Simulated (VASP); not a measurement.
Write the native input for VASP 6.6.1 that does the following.

```
Task                   : single point
Functional             : PBEsol
Potentials or basis    : VASP PAW PBE potentials, release 64 (Zr_sv)
Cutoff                 : 520 eV
k mesh                 : 14 × 14 × 14
Occupations            : gaussian, width 0.1 eV
Spin                   : no spin polarisation
Dipole correction      : no
Further INCAR settings : ALGO = Fast; EDIFF = 1e-07; NBANDS = 12
```

The structure of Zr lies in POSCAR:

```
Zr
1.0
   -1.8359735000      1.8997398000      1.7678632000
    1.8904545000     -1.7933480000      1.7159524000
    1.7729131000      1.7302876000     -1.6614714000
Zr
1
Direct
    0.0000000000      0.0000000000      0.0000000000
```

This cell differs from its parent crystal: the cell strained at random.

These files were run (other wordings do the same):

INCAR

```
SYSTEM = Zr
ALGO = Fast
EDIFF = 1E-7
ENCUT = 520
GGA = PS
ISIF = 2
ISMEAR = 0
LASPH = .True.
LCHARG = .True.
LELF = .True.
LREAL = .False.
LVHAR = .True.
LWAVE = .False.
NBANDS = 12
NELM = 60
PREC = Accurate
SIGMA = 0.1
```

KPOINTS

```
k-points
0
Gamma
  14 14 14
  0 0 0
```

Potentials or basis: VASP PAW PBE potentials, release 64 (Zr_sv).

The run is started by

```sh
$ cat potpaw_PBE.64/Zr_sv/POTCAR > POTCAR
$ mpirun -np 1 vasp_std > vasp.out
```

Results of the run:

| Item | Value |
| --- | --- |
| Pressure | -4.8 GPa |
| Band gap on the k mesh | zero (band 6 reaches 9.60 eV, above the bottom of band 7 at 8.07 eV) |

Caveat: the cell differs from its parent crystal (the cell strained at random); the PAW data sets were made with another functional, which shifts forces and pressure a little.

It took 4.7 min on 1 thread of Intel Xeon 6975P-C (shared host), peak memory 0.46 GiB.
